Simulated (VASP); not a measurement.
# P (Pm-3n) in VASP: notebook, part 2 of 2

VASP 6.6.1.

## Step 4: Relaxation of cell and atoms, r2SCAN

This run uses another cell than the first one, of 15.22 Å³/atom.

The input, POSCAR:

```
P
1.0
    4.9567132665      0.0000000000      0.0000000000
    0.0000000000      4.9567132665      0.0000000000
    0.0000000000      0.0000000000      4.9567132665
P
8
Direct
    0.0000000000      0.0000000000      0.0000000000
    0.5000000000      0.5000000000      0.5000000000
    0.2500000000      0.0000000000      0.5000000000
    0.7500000000      0.0000000000      0.5000000000
    0.5000000000      0.2500000000      0.0000000000
    0.5000000000      0.7500000000      0.0000000000
    0.0000000000      0.5000000000      0.2500000000
    0.0000000000      0.5000000000      0.7500000000
```

The input, INCAR.step1:

```
SYSTEM = P
PREC     = Accurate       ! precision mode
ENCUT    = 600            ! plane-wave cutoff, eV
ISMEAR   = -1             ! smearing method
SIGMA    = 0.1            ! smearing width, eV
LREAL    = .False.        ! projectors in reciprocal space
LASPH    = .True.         ! aspherical terms in the spheres
NELM     = 60             ! most SCF steps
GGA      = PE             ! functional
ALGO     = Normal         ! electronic algorithm
EDIFF    = 1E-4           ! SCF threshold, eV
LWAVE    = .True.         ! write WAVECAR
LCHARG   = .False.        ! write CHGCAR
```

The input, INCAR.step2:

```
SYSTEM = P
PREC     = Accurate       ! precision mode
ENCUT    = 600            ! plane-wave cutoff, eV
EDIFF    = 1E-6           ! SCF threshold, eV
ISMEAR   = -1             ! smearing method
SIGMA    = 0.1            ! smearing width, eV
LREAL    = .False.        ! projectors in reciprocal space
LASPH    = .True.         ! aspherical terms in the spheres
NELM     = 60             ! most SCF steps
ALGO     = Normal         ! electronic algorithm
ISIF     = 3              ! what is computed and relaxed
LWAVE    = .False.        ! write WAVECAR
LCHARG   = .False.        ! write CHGCAR
METAGGA  = R2SCAN         ! meta-GGA
LMIXTAU  = .True.       
IBRION   = 2              ! ionic algorithm
NSW      = 80             ! ionic steps
EDIFFG   = -0.01          ! ionic threshold
ISTART   = 1
```

The input, KPOINTS:

```
Automatic mesh
0
Gamma
  5 5 5
  0 0 0
```

Potentials or basis: VASP PAW PBE potentials, release 64 (P).

Command:

```bash
$ cat potpaw_PBE.64/P/POTCAR > POTCAR
$ cp INCAR.step1 INCAR
$ mpirun -np 1 vasp_std > vasp.out
$ cp INCAR.step2 INCAR
$ mpirun -np 1 vasp_std > vasp.out
```

OUTCAR:

```text
SYSTEM = P
   PREC = Accurate
   ENCUT = 600
   EDIFF = 1E-6
   ISMEAR = -1
   LREAL = .False.
   LASPH = .True.
   NELM = 60
   ISIF = 3
   METAGGA = R2SCAN
   IBRION = 2
   NSW = 80
   EDIFFG = -0.01
   ISTART = 1

 ion  position               nearest neighbor table
   1  0.000  0.000  0.000-   3 2.77   4 2.77   5 2.77   6 2.77   7 2.77   8 2.77   3 2.77   4 2.77
                             7 2.77   8 2.77   5 2.77   6 2.77
   2  0.500  0.500  0.500-   3 2.77   4 2.77   5 2.77   6 2.77   7 2.77   8 2.77   5 2.77   6 2.77
                             3 2.77   4 2.77   7 2.77   8 2.77
   3  0.250  0.000  0.500-   4 2.48   4 2.48   1 2.77   1 2.77   2 2.77   2 2.77
   4  0.750  0.000  0.500-   3 2.48   3 2.48   1 2.77   1 2.77   2 2.77   2 2.77
   5  0.500  0.250  0.000-   6 2.48   6 2.48   1 2.77   2 2.77   2 2.77   1 2.77
   6  0.500  0.750  0.000-   5 2.48   5 2.48   1 2.77   2 2.77   2 2.77   1 2.77
   7  0.000  0.500  0.250-   8 2.48   8 2.48   1 2.77   2 2.77   1 2.77   2 2.77
   8  0.000  0.500  0.750-   7 2.48   7 2.48   1 2.77   2 2.77   1 2.77   2 2.77

  LATTYP: Found a simple cubic cell.
 ALAT       =     4.9567132665

  Lattice vectors:

 A1 = (   4.9567132665,   0.0000000000,   0.0000000000)
 A2 = (   0.0000000000,   4.9567132665,   0.0000000000)
 A3 = (   0.0000000000,   0.0000000000,   4.9567132665)

[... 165 lines left out ...]

 number of electron      40.0000003 magnetization

 Free energy of the ion-electron system (eV)
  ---------------------------------------------------
  ext. energy  EPLUGINS =         0.00000000
  ---------------------------------------------------
  free energy    TOTEN  =       -62.70497858 eV

  energy without entropy =      -62.56494255  energy(sigma->0) =      -62.63496057

------------------------ aborting loop because EDIFF is reached ----------------------------------------

  FORCE on cell =-STRESS in cart. coord.  units (eV):
  Direction    XX          YY          ZZ          XY          YZ          ZX
  --------------------------------------------------------------------------------------
  -------------------------------------------------------------------------------------
  Total       -1.6709429     -1.6709429     -1.6709429     -0.0000000      0.0000000     -0.0000000
  in kB      -21.9831946    -21.9831946    -21.9831946     -0.0000000      0.0000000     -0.0000000
  external PRESSURE =     -21.9831946 kB  Pullay stress =       0.0000000 kB
[... 71 lines left out ...]
--------------------------------------- Ionic step        3  -------------------------------------------

 number of electron      40.0000004 magnetization

 Free energy of the ion-electron system (eV)
  ---------------------------------------------------
  ext. energy  EPLUGINS =         0.00000000
  ---------------------------------------------------
  free energy    TOTEN  =       -62.72840566 eV

  energy without entropy =      -62.60043277  energy(sigma->0) =      -62.66441921

 E-fermi :   9.3480     XC(G=0): -12.1059

 val. band max:        9.2636352332   @ k =   0.4000   0.2000   0.0000
 cond. band min:       9.3706230942   @ k =   0.4000   0.4000   0.4000
 fundamental gap:      0.1069878610
 Fermi energy:         9.3480240456

 k-point     1 :       0.0000    0.0000    0.0000
  band No.  band energies     occupation
      1      -7.5952      2.00000
      2      -2.6547      2.00000
      3      -2.6547      2.00000
      4      -2.4262      2.00000
      5      -0.5099      2.00000
      6      -0.5099      2.00000
[... 304 lines left out ...]
  FREE ENERGIE OF THE ION-ELECTRON SYSTEM (eV)
  ---------------------------------------------------
  free  energy   TOTEN  =       -62.7284056563 eV

  energy  without entropy=      -62.6004327730  energy(sigma->0) =      -62.66441921

 reached required accuracy - stopping structural energy minimisation
```

Run time: 3 min. Hardware: 1 thread of Intel Xeon Platinum 8559C (Emerald Rapids), shared host; peak memory 0.25 GiB.

Results:

```
Free energy                           : -62.7284 eV
Relaxed volume                        : 14.81 Å³/atom
Relaxed cell                          : a = 4.912 Å, b = 4.912 Å, c = 4.912 Å, α = 90.00°, β = 90.00°, γ = 90.00°
Space group after relaxing (to 0.1 Å) : Pm-3n (No. 223)
Energy gained by relaxing             : 2.9 meV/atom
Ionic steps                           : 3
Pressure after relaxing               : 0.0 GPa
Band gap on the k mesh                : zero (bands 20 and 21 overlap by 0.64 eV)
```

Step by step:
| step | energy change (eV) | largest force (eV/Å) | pressure (GPa) | volume (Å³) |
| --- | --- | --- | --- | --- |
| 1 | 0.0000 | 0.0000 | -2.20 | 121.78 |
| 2 | -0.0232 | 0.0000 | 0.26 | 118.14 |
| 3 | -0.0234 | 0.0000 | -0.02 | 118.48 |

Final structure:
```cif
data_structure
_symmetry_space_group_name_H-M 'P 1'
_symmetry_Int_Tables_number 1
_cell_length_a 4.9115
_cell_length_b 4.9115
_cell_length_c 4.9115
_cell_angle_alpha 90.000
_cell_angle_beta 90.000
_cell_angle_gamma 90.000
_cell_volume 118.48
loop_
_atom_site_label
_atom_site_type_symbol
_atom_site_fract_x
_atom_site_fract_y
_atom_site_fract_z
_atom_site_occupancy
P1 P 0.00000 0.00000 0.00000 1
P2 P 0.50000 0.50000 0.50000 1
P3 P 0.25000 0.00000 0.50000 1
P4 P 0.75000 0.00000 0.50000 1
P5 P 0.50000 0.25000 0.00000 1
P6 P 0.50000 0.75000 0.00000 1
P7 P 0.00000 0.50000 0.25000 1
P8 P 0.00000 0.50000 0.75000 1
```

Levels at points of the mesh, in eV from the Fermi level:
```tsv
k point	band 16	band 17	band 18	band 19	band 20	band 21	band 22	band 23	band 24	band 25
(0.00, 0.00, 0.00)	-4.29	-2.52	-2.52	-2.52	-2.32	1.20	1.20	1.20	1.55	1.55
```

Caveat: the PAW data sets were made with another functional, which shifts forces and pressure a little.

## Step 5: Summary

| task | cell | k mesh | cutoff (eV) | gap on the mesh (eV) | pressure (GPa) |
| --- | --- | --- | --- | --- | --- |
| single point | a = 4.912 Å, 8 atoms | 5 × 5 × 5 | 520 | none | -0.1 |
| single point | a = 4.912 Å, 8 atoms | 7 × 7 × 7 | 520 | none | 0.3 |
| relaxation of cell and atoms | relaxed from a = 4.957 Å, 8 atoms | 5 × 5 × 5 | 600 | none | 0.0 |

Alike in all rows: level r2SCAN; potentials or basis VASP PAW PBE potentials, release 64 (P); no spin polarisation; smearing fermi-dirac 0.1 eV.

Caveats: the PAW data sets were made with another functional, which shifts forces and pressure a little.

Absolute energies hang on the potentials; compare differences alone.

The gap in the log of VASP goes by the Fermi energy; the results here count the filled bands.